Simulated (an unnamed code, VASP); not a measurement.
One calculation of KBr, two programs

File INCAR:

```
SYSTEM = KBr
PREC = Accurate
ENCUT = 520
EDIFF = 1E-6
ISMEAR = 0
SIGMA = 0.01
LREAL = .False.
LASPH = .True.
NELM = 100
ALGO = Normal
ISIF = 2
LWAVE = .False.
LCHARG = .True.
LELF = .True.
LVHAR = .True.
NBANDS = 15
```

Contents of KPOINTS:

```
regular mesh
0
Gamma
  6 6 6
  0 0 0
```

File POSCAR:

```
KBr
1.0
    0.0000000000      3.6882992884      3.6882992884
    3.6882992884      0.0000000000      3.6882992884
    3.6882992884      3.6882992884      0.0000000000
K Br
1 1
Direct
    0.0000000000      0.0000000000      0.0000000000
    0.2500000000      0.2500000000      0.2500000000
```

Input for the unnamed code:

```yaml
crystal:
  lattice:
    - [0.0, 3.6882992884, 3.6882992884]
    - [3.6882992884, 0.0, 3.6882992884]
    - [3.6882992884, 3.6882992884, 0.0]
  atoms:
    - { symbol: K, position: [0.0, 0.0, 0.0] }
    - { symbol: Br, position: [0.25, 0.25, 0.25] }
kpoints:
  mp_grid: { grid: [6, 6, 6] }
  band_path:
    path:
      - [0.0, 0.0, 0.0]
      - [-0.5, -0.5, 0.0]
      - [-0.375, -0.375, 0.25]
      - [-0.375, 0.0, 0.375]
      - [0.0, 0.0, 0.5]
      - [-0.5, -0.25, 0.25]
      - [0.0, 0.229167, -0.25]
    npoints: 1
hamiltonian:
  xc: lda
scf:
  occupations: { method: fixed }
  n_extra_bands: 4
output:
  forces: true
  stress: true
  eigenvalues: true
  write_density: true
  write_potential: true
  elf: true
  volumetric_format: npy
```

Alike in both runs: task single point; functional LDA; k mesh 6 × 6 × 6; no spin polarisation.

|  | VASP | unnamed code |
| --- | --- | --- |
| version | VASP 6.6.1 | unnamed code |
| potentials or method | VASP PAW LDA potentials, release 64 (K_sv, Br) | plane waves, PAW |
| plane-wave cutoff (eV) | 520 | 420 |
| occupations | gaussian, width 0.01 eV | fixed |
| valence electrons in the cell | 16 | 16 |

VASP gave:

* gap on the k mesh at the Fermi level (eV): 3.99
* pressure (GPa): -1.0

Task: What did the unnamed code give for the same quantities?

Result: gap on the k mesh at the Fermi level (eV): 3.98; pressure (GPa): -1.0.

LDA's correlation is that of Perdew and Zunger in VASP and of Perdew and Wang (1992) in the unnamed code.

Cost of the runs:

- unnamed code: 2.6 s of wall time on 2 threads of an Arm Neoverse N1, started by `dft run input.yaml --threads 2 --pin off --max-ram 2211MiB --backend cpu --events-out ev --progress --plain --runs-dir out`.

Each time is that of a single run on a shared host, so it is rough. A time includes anything else that the run computed. The unnamed code was a development build. These times show the scale of the cost.
